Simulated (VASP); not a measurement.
## Tb3Si2F: relaxation of cell and atoms with PBE

The system is Tb3Si2F.

```xyz
6
Lattice="4.3138 0.0000 0.0000 -2.1569 3.7358 0.0000 0.0000 0.0000 8.5104" Properties=species:S:1:pos:R:3 pbc="T T T"
Tb    0.0000    0.0000    1.5303
Tb    0.0000    0.0000    6.9801
Tb    0.0000    0.0000    4.2552
Si    0.0000    2.4906    4.2552
Si    2.1569    1.2453    4.2552
F     0.0000    0.0000    0.0000
```

The cell was generated, and may not be a known phase.

```
Program                : VASP 6.6.1
Task                   : relaxation of cell and atoms
Functional             : PBE
Potentials or basis    : VASP PAW PBE potentials, release 64 (Tb_3, Si, F), 4f in core
Cutoff                 : 600 eV
k mesh                 : 6 × 6 × 2
Occupations            : gaussian, width 0.1 eV
Spin                   : no spin polarisation
Dipole correction      : no
Further INCAR settings : ALGO = Normal; EDIFF = 1e-07; IBRION = 2; EDIFFG = -0.04; NSW = 90; ISIF = 3
```

The relaxed volume is 34.98 Å³/atom and the relaxed cell is a = 4.739 Å, b = 4.739 Å, c = 10.789 Å, α = 90.00°, β = 90.00°, γ = 120.00°. The space group after relaxing (to 0.1 Å) is P6/mmm (No. 191) and the pressure after relaxing is 0.0 GPa. The largest force after relaxing is 0.021 eV/Å. The band gap on the k mesh is zero (bands 21 and 22 overlap by 0.18 eV).

Forces on the atoms (eV/Å):
```
Tb   0.000  0.000 -0.021
Tb   0.000  0.000  0.021
Tb   0.000  0.000  0.000
Si   0.000  0.000  0.000
Si   0.000  0.000  0.000
F    0.000  0.000  0.000
```

Final structure:
```yaml
crystal:
  lattice:
    - [4.73921, 0.00000, 0.00000]
    - [-2.36961, 4.10428, 0.00000]
    - [0.00000, 0.00000, 10.78886]
  atoms:
    - { symbol: Tb, position: [0.00000, 0.00000, 0.19999] }
    - { symbol: Tb, position: [0.00000, 0.00000, 0.80001] }
    - { symbol: Tb, position: [0.00000, 0.00000, 0.50000] }
    - { symbol: Si, position: [0.33333, 0.66667, 0.50000] }
    - { symbol: Si, position: [0.66667, 0.33333, 0.50000] }
    - { symbol: F, position: [0.00000, 0.00000, 0.00000] }
```

Levels at points of the mesh, in eV from the Fermi level:
```tsv
k point	band 19	band 20	band 21	band 22	band 23	band 24
(0.00, 0.00, 0.00)	-2.60	-0.80	-0.47	0.55	0.55	0.77
(0.50, 0.00, 0.00)	-1.32	-0.91	-0.06	0.04	0.11	0.56
(0.00, 0.00, 0.50)	-2.18	-1.40	-0.01	0.66	0.66	0.74
(0.50, 0.00, 0.50)	-1.45	-0.62	0.11	0.17	0.29	0.45
```

It took 27 min on 1 thread of Intel(R) Xeon(R) 6975P-C (Granite Rapids), on a shared host, peak memory 0.39 GiB.

Caveat: the k points lie up to 0.29 Å⁻¹ apart in the final cell; the volume moved by over 15 % at a fixed basis, so the end points are rough; spin-orbit coupling is left out, which moves the levels of the heavy elements; the 4f electrons are frozen in the core, so they carry no moment and show no levels; the run has no spin polarisation. With open d or f shells a metallic result of PBE can be an artefact of self-interaction; +U or a hybrid may open a gap.
